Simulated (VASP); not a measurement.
A run of VASP 6.6.1 is set up as follows.

The input INCAR:

```
SYSTEM = CmSe2
PREC = Accurate
ENCUT = 500
EDIFF = 1E-6
ISMEAR = 0
SIGMA = 0.05
LREAL = .False.
LASPH = .True.
NELM = 200
ALGO = Normal
ISIF = 2
LWAVE = .False.
LCHARG = .True.
ISPIN = 2
MAGMOM = 7.54 -0.1 -0.1
LORBIT = 11
LMAXMIX = 6
LDAU = .True.
LDAUTYPE = 2
LDAUL = 3 -1
LDAUU = 6 0
LDAUJ = 0 0
LDAUPRINT = 1
GGA = CA
LELF = .True.
LVHAR = .True.
NBANDS = 26
GGA_COMPAT = .False.
```

File KPOINTS:

```
regular mesh
0
Gamma
  4 4 4
  0 0 0
```

The input POSCAR:

```
CmSe2
1.0
    0.0000000000      3.5007483347      3.5007483347
    3.5007483347      0.0000000000      3.5007483347
    3.5007483347      3.5007483347      0.0000000000
Cm Se
1 2
Direct
    0.0000000000      0.0000000000      0.0000000000
    0.2500000000      0.2500000000      0.2500000000
    0.7500000000      0.7500000000      0.7500000000
```

Potentials or basis: VASP PAW LDA potentials, release 64 (Cm, Se).

The run is started by

```sh
$ cat potpaw_LDA.64/Cm/POTCAR potpaw_LDA.64/Se/POTCAR > POTCAR
$ mpirun -np 1 vasp_std > vasp.out
```

Estimate the site moments.

Cm +6.84; Se -0.07 μB.

What does it give for the pressure?

-4.9 GPa.

Estimate the net moment.

6.88 μB per cell.

Eigenvalues of the final occupation matrices:
```csv
site,spin,trace,eigenvalues
site 1 f,1,6.97,0.99 0.99 0.99 1.00 1.00 1.00 1.00
site 1 f,2,0.07,0.01 0.01 0.01 0.01 0.01 0.01 0.03
```

Caveat: the k points lie up to 0.39 Å⁻¹ apart; the magnetic or orbital state may not be the lowest; spin-orbit coupling is left out, which moves the levels of the heavy elements.

Run time: the LDA+U single point behind this (3 atoms in its input) took 2.4 min (wall time) on one MPI rank of Intel Xeon 8259CL. The host was shared with other jobs.
